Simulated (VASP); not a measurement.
# TiSi (Fm-3m) in VASP: further runs

The runs below take TiSi through single point, with PBEsol.

Everything below comes from runs of VASP 6.6.1. Logs are shortened: lines on timing, memory, paths and dates and some standing lists are left out, and cuts for length are marked.

**1. The cell of the first run**

The structure is cubic, space group Fm-3m (No. 225). Conventional cell: a = 5.035 Å, b = 5.035 Å, c = 5.035 Å, α = 90.00°, β = 90.00°, γ = 90.00°. Within 3.3 Å of Ti (site symmetry m-3m) lie 6 Si at 2.52 Å. Si (site symmetry m-3m) has 6 Ti at 2.52 Å within 3.3 Å.

**2. Single point, PBEsol**

INCAR

```
SYSTEM = TiSi
PREC = Accurate
ENCUT = 500
EDIFF = 1E-6
ISMEAR = 0
SIGMA = 0.05
LREAL = .False.
LASPH = .True.
NELM = 120
ALGO = Normal
ISIF = 2
LWAVE = .False.
LCHARG = .True.
GGA = PS
LELF = .True.
LVHAR = .True.
NBANDS = 15
GGA_COMPAT = .False.
```

KPOINTS

```
regular mesh
0
Gamma
  6 6 6
  0 0 0
```

POSCAR

```
TiSi
1.0
    0.0000000000      2.5175810751      2.5175810751
    2.5175810751      0.0000000000      2.5175810751
    2.5175810751      2.5175810751      0.0000000000
Ti Si
1 1
Direct
    0.0000000000      0.0000000000      0.0000000000
    0.5000000000      0.5000000000      0.5000000000
```

Potentials or basis: VASP PAW PBE potentials, release 64 (Ti_sv, Si).

On the command line:

```bash
$ cat potpaw_PBE.64/Ti_sv/POTCAR potpaw_PBE.64/Si/POTCAR > POTCAR
$ mpirun -np 1 vasp_std > vasp.out
```

OUTCAR:

```text
SYSTEM = TiSi
   PREC = Accurate
   ENCUT = 500
   EDIFF = 1E-6
   ISMEAR = 0
   LREAL = .False.
   LASPH = .True.
   NELM = 120
   ISIF = 2
   GGA = PS

 ion  position               nearest neighbor table
   1  0.000  0.000  0.000-   2 2.52   2 2.52   2 2.52   2 2.52   2 2.52   2 2.52
   2  0.500  0.500  0.500-   1 2.52   1 2.52   1 2.52   1 2.52   1 2.52   1 2.52

  LATTYP: Found a face centered cubic cell.
 ALAT       =     5.0351621502

  Lattice vectors:

 A1 = (   0.0000000000,   2.5175810751,   2.5175810751)
 A2 = (   2.5175810751,   0.0000000000,   2.5175810751)
 A3 = (   2.5175810751,   2.5175810751,   0.0000000000)

Analysis of symmetry for initial positions (statically):
=====================================================================
 Subroutine PRICEL returns:
 Original cell was already a primitive cell.

 Routine SETGRP: Setting up the symmetry group for a
 face centered cubic supercell.

 Subroutine GETGRP returns: Found 48 space group operations
 (whereof 48 operations were pure point group operations)
 out of a pool of 48 trial point group operations.

The static configuration has the point symmetry O_h .

Analysis of symmetry for dynamics (positions and initial velocities):
=====================================================================
 Subroutine PRICEL returns:
 Original cell was already a primitive cell.

 Routine SETGRP: Setting up the symmetry group for a
 face centered cubic supercell.

 Subroutine GETGRP returns: Found 48 space group operations
 (whereof 48 operations were pure point group operations)
 out of a pool of 48 trial point group operations.

The dynamic configuration has the point symmetry O_h .

 Subroutine INISYM returns: Found 48 space group operations
 (whereof 48 operations are pure point group operations),
 and found     1 'primitive' translations

----------------------------------------------------------------------------------------

                                     Primitive cell

  volume of cell :      31.9139

  direct lattice vectors                    reciprocal lattice vectors
     0.000000000  2.517581075  2.517581075    -0.198603336  0.198603336  0.198603336
     2.517581075  0.000000000  2.517581075     0.198603336 -0.198603336  0.198603336
     2.517581075  2.517581075  0.000000000     0.198603336  0.198603336 -0.198603336

  length of vectors
     3.560397301  3.560397301  3.560397301     0.343991068  0.343991068  0.343991068

  position of ions in fractional coordinates (direct lattice)
     0.000000000  0.000000000  0.000000000
     0.500000000  0.500000000  0.500000000

  ion indices of the primitive-cell ions
   primitive index   ion index
                 1           1
                 2           2

----------------------------------------------------------------------------------------

 KPOINTS: regular mesh

Automatic generation of k-mesh.
 Grid dimensions read from file:
 generate k-points for:    6    6    6

 Generating k-lattice:

  Cartesian coordinates                     Fractional coordinates (reciprocal lattice)
    -0.033100556  0.033100556  0.033100556     0.166666667  0.000000000  0.000000000
     0.033100556 -0.033100556  0.033100556     0.000000000  0.166666667  0.000000000
     0.033100556  0.033100556 -0.033100556     0.000000000  0.000000000  0.166666667

  Length of vectors
     0.057331845  0.057331845  0.057331845

  Shift w.r.t. Gamma in fractional coordinates (k-lattice)
     0.000000000  0.000000000  0.000000000

 Subroutine IBZKPT returns following result:
 ===========================================

 Found     16 irreducible k-points:

 Following reciprocal coordinates:
            Coordinates               Weight
  0.000000  0.000000  0.000000      1.000000
  0.166667  0.000000  0.000000      8.000000
  0.333333  0.000000  0.000000      8.000000
  0.500000  0.000000  0.000000      4.000000
  0.166667  0.166667  0.000000      6.000000
  0.333333  0.166667  0.000000     24.000000
[... 8 lines left out ...]
 -0.333333  0.333333  0.166667     24.000000
 -0.333333  0.500000  0.166667     12.000000
   k-points           NKPTS =     16   k-points in BZ     NKDIM =     16   number of bands    NBANDS=     15
   number of dos      NEDOS =    301   number of ions     NIONS =      2
   total plane-waves  NPLWV =  21952
   dimension x,y,z NGX =    28 NGY =   28 NGZ =   28
   dimension x,y,z NGXF=    56 NGYF=   56 NGZF=   56
   ions per type =               1   1
   NGX,Y,Z   is equivalent  to a cutoff of  13.07, 13.07, 13.07 a.u.
   NGXF,Y,Z  is equivalent  to a cutoff of  26.15, 26.15, 26.15 a.u.
 SYSTEM =  TiSi
   PREC   = accura    normal or accurate (medium, high low for compatibility)
   ISTART =      0    job   : 0-new  1-cont  2-samecut
   ICHARG =      2    charge: 1-file 2-atom 10-const
   ISPIN  =      1    spin polarized calculation?
   LNONCOLLINEAR =      F non collinear calculations
   LSORBIT =      F    spin-orbit coupling
   LASPH  =      T    aspherical Exc in radial PAW
   ENCUT  =  500.0 eV  36.75 Ry    6.06 a.u.   6.49  6.49  6.49*2*pi/ulx,y,z
   NELM   =    120;   NELMIN=  2; NELMDL= -5     # of ELM steps
   EDIFF  = 0.1E-05   stopping-criterion for ELM
   LREAL  =      F    real-space projection
   EDIFFG = 0.1E-04   stopping-criterion for IOM
   NSW    =      0    number of steps for IOM
   IBRION =     -1    ionic relax: 0-MD 1-quasi-New 2-CG
   NFREE  =      0    steps in history (QN), initial steepest desc. (CG)
   ISIF   =      2    stress and relaxation
   ISYM   =      2    0-nonsym 1-usesym 2-fastsym
   POTIM  = 0.5000    time-step for ionic-motion
   TEBEG  =    0.0;   TEEND  =   0.0 temperature during run
   PSTRESS=    0.0 pullay stress
   NELECT =      16.0000    total number of electrons
   NUPDOWN=      -1.0000    fix difference up-down
   EMIN   =  10.00;   EMAX   =-10.00  energy-range for DOS
   EFERMI =   0.00;   METHOD = LEGACY
   ISMEAR =     0;   SIGMA  =   0.05  broadening in eV -4-tet -1-fermi 0-gaus
   EFERMI_NEDOS =   21; number of points for ismear=-14 and -15
   IALGO  =     38    algorithm
   IMIX   =      4    mixing-type and parameters
     AMIX     =   0.40;   BMIX     =  1.00
     AMIX_MAG =   1.60;   BMIX_MAG =  1.00
  volume/ion in A,a.u.               =      15.96       107.68
  Fermi-wavevector in a.u.,A,eV,Ry     =   1.300533  2.457651 23.012703  1.691386
  Thomas-Fermi vector in A             =   2.431726
   LORBIT       =      0    0 simple, 1 ext, 2 COOP (PROOUT), +10 PAW based schemes
   GGA     = PS    functional components
   LHFCALC =     F    Hartree Fock is set to
   AEXX    =    0.0000 exact exchange contribution
   IVDW    =     0    specifies the selected vdW correction
   LEPSILON=     F    determine dielectric tensor
   LRPA    =     F    only Hartree local field effects (RPA)
 non-spin polarized calculation
 Gauss-broadening in eV      SIGMA  =   0.05
  energy-cutoff  :      500.00
  volume of cell :       31.91
 maximum number of plane-waves:       869
 NGX is ok and might be reduce to    28

 number of electron      16.0000002 magnetization

 Free energy of the ion-electron system (eV)
  ---------------------------------------------------
  ext. energy  EPLUGINS =         0.00000000
  ---------------------------------------------------
  free energy    TOTEN  =       -15.05363997 eV

  energy without entropy =      -15.05199824  energy(sigma->0) =      -15.05281910

 E-fermi :   8.5230     XC(G=0): -11.3650

 val. band max:        8.4932939416   @ k =   0.0000   0.0000   0.0000
 cond. band min:       8.5415135071   @ k =   0.3333   0.3333   0.0000
 fundamental gap:      0.0482195655
 Fermi energy:         8.5229869770

 k-point     1 :       0.0000    0.0000    0.0000
  band No.  band energies     occupation
      1     -47.9900      2.00000
      2     -24.3401      2.00000
      3     -24.3401      2.00000
      4     -24.3401      2.00000
      5      -1.8247      2.00000
      6       8.4933      1.59905
      7       8.4933      1.59904
      8       8.4933      1.59901
      9       8.8953      0.00000
     10       8.8953      0.00000
     11      11.9815      0.00000
     12      11.9815      0.00000
     13      11.9815      0.00000
     14      18.4518      0.00000
     15      19.4302      0.00000

 k-point     2 :       0.1667    0.0000    0.0000
  band No.  band energies     occupation
      1     -47.9872      2.00000
      2     -24.3692      2.00000
      3     -24.3438      2.00000
      4     -24.3438      2.00000
      5      -1.3287      2.00000
      6       7.5128      2.00000
      7       8.0281      2.00000
      8       8.0281      2.00000
      9       8.9302      0.00000
     10       8.9302      0.00000
     11      11.3447      0.00000
     12      13.1176      0.00000
     13      13.1176      0.00000
     14      17.3305      0.00000
     15      19.5551      0.00000

 k-point     3 :       0.3333    0.0000    0.0000
  band No.  band energies     occupation
      1     -47.9818      2.00000
      2     -24.4269      2.00000
      3     -24.3513      2.00000
      4     -24.3513      2.00000
      5       0.0496      2.00000
      6       5.1841      2.00000
      7       7.0998      2.00000
      8       7.0998      2.00000
      9       9.7571      0.00000
     10       9.7571      0.00000
     11      11.0018      0.00000
     12      14.8526      0.00000
     13      14.8526      0.00000
     14      15.1502      0.00000
     15      17.5833      0.00000
[... 199 lines left out ...]
 k-point    15 :      -0.3333    0.3333    0.1667
  band No.  band energies     occupation
      1     -47.9765      2.00000
      2     -24.4275      2.00000
      3     -24.3977      2.00000
      4     -24.3717      2.00000
      5       1.6537      2.00000
      6       4.6129      2.00000
      7       5.7842      2.00000
      8       6.9327      2.00000
      9      10.0763      0.00000
     10      10.3239      0.00000
     11      10.7409      0.00000
     12      12.0239      0.00000
     13      12.5074      0.00000
     14      17.0066      0.00000
     15      18.2577      0.00000

 k-point    16 :      -0.3333    0.5000    0.1667
  band No.  band energies     occupation
      1     -47.9757      2.00000
      2     -24.4272      2.00000
      3     -24.3965      2.00000
      4     -24.3830      2.00000
      5       1.5852      2.00000
      6       5.1724      2.00000
      7       5.9407      2.00000
      8       6.9129      2.00000
      9      10.0043      0.00000
     10      10.6265      0.00000
     11      10.7220      0.00000
     12      10.7247      0.00000
     13      11.8317      0.00000
     14      17.1588      0.00000
     15      17.8210      0.00000

------------------------ aborting loop because EDIFF is reached ----------------------------------------

  FORCE on cell =-STRESS in cart. coord.  units (eV):
  Direction    XX          YY          ZZ          XY          YZ          ZX
  --------------------------------------------------------------------------------------
  -------------------------------------------------------------------------------------
  Total        0.0123501      0.0123501      0.0123501      0.0000000      0.0000000      0.0000000
  in kB        0.6200119      0.6200119      0.6200119      0.0000000      0.0000000      0.0000000
  external PRESSURE =       0.6200119 kB  Pullay stress =       0.0000000 kB

 VOLUME and BASIS-vectors are now :
 -----------------------------------------------------------------------------
  energy-cutoff  :      500.00
  volume of cell :       31.91
      direct lattice vectors                 reciprocal lattice vectors
     0.000000000  2.517581075  2.517581075    -0.198603336  0.198603336  0.198603336
     2.517581075  0.000000000  2.517581075     0.198603336 -0.198603336  0.198603336
     2.517581075  2.517581075  0.000000000     0.198603336  0.198603336 -0.198603336

 POSITION                                       TOTAL-FORCE (eV/Angst)
 -----------------------------------------------------------------------------------
      0.00000      0.00000      0.00000         0.000000      0.000000      0.000000
      2.51758      2.51758      2.51758         0.000000      0.000000     -0.000000
 -----------------------------------------------------------------------------------
    total drift:                               -0.000000      0.000000      0.000000

  FREE ENERGIE OF THE ION-ELECTRON SYSTEM (eV)
  ---------------------------------------------------
  free  energy   TOTEN  =       -15.0536399705 eV

  energy  without entropy=      -15.0519982382  energy(sigma->0) =      -15.05281910
```

Wall time 11 s (1 thread of Intel Xeon 8481C, shared host); peak memory 0.16 GiB.

Results:

- Free energy: -15.0536 eV
- Pressure: 0.1 GPa
- Band gap on the k mesh: zero (bands 8 and 9 overlap by 0.58 eV)

Caveat: the k points lie up to 0.36 Å⁻¹ apart, too coarse for converged energies and pressures of a metal; the PAW data sets were made with another functional, which shifts forces and pressure a little.

**3. Single point, PBEsol (16.82 Å³/atom)**

This run uses another cell than the first one, of 16.82 Å³/atom.

INCAR

```
SYSTEM = TiSi
ALGO = Normal
EDIFF = 1E-6
ENCUT = 500
GGA = PS
GGA_COMPAT = .FALSE.
ISIF = 2
ISMEAR = -1
LASPH = .TRUE.
LCHARG = .TRUE.
LELF = .TRUE.
LREAL = .FALSE.
LVHAR = .TRUE.
LWAVE = .FALSE.
NBANDS = 15
NELM = 120
PREC = Accurate
SIGMA = 0.15
```

KPOINTS

```
k-points
0
G
  14 14 14
  0 0 0
```

POSCAR

```
TiSi
1.0
    0.0000000000      2.5621000000      2.5621000000
    2.5621000000      0.0000000000      2.5621000000
    2.5621000000      2.5621000000      0.0000000000
Ti Si
1 1
Direct
    0.0000000000      0.0000000000      0.0000000000
    0.5000000000      0.5000000000      0.5000000000
```

Potentials or basis: VASP PAW PBE potentials, release 64 (Ti_sv, Si).

On the command line:

```bash
$ cat potpaw_PBE.64/Ti_sv/POTCAR potpaw_PBE.64/Si/POTCAR > POTCAR
$ mpirun -np 1 vasp_std > vasp.out
```

It took 65 s on 1 thread of Intel Xeon 8481C, shared host; peak memory 0.19 GiB.

The run converged. Its results:

* Free energy: -15.0562 eV
* Pressure: -5.5 GPa
* Band gap on the k mesh: zero (bands 8 and 9 overlap by 0.50 eV)

Levels at points of the mesh, in eV from the Fermi level:
| k point | band 5 | band 6 | band 7 | band 8 | band 9 | band 10 | band 11 | band 12 |
| --- | --- | --- | --- | --- | --- | --- | --- | --- |
| (0.00, 0.00, 0.00) | -10.06 | 0.04 | 0.04 | 0.04 | 0.39 | 0.39 | 3.28 | 3.28 |
| (0.50, 0.00, 0.00) | -6.96 | -4.95 | -1.66 | -1.66 | 1.69 | 1.69 | 2.43 | 5.38 |
| (0.50, 0.50, 0.00) | -7.12 | -3.45 | -1.57 | 0.39 | 0.39 | 1.09 | 2.07 | 2.07 |

Caveat: the cell stands under tension; the PAW data sets were made with another functional, which shifts forces and pressure a little.

The gap in the log of VASP goes by the Fermi energy; the results here count the filled bands.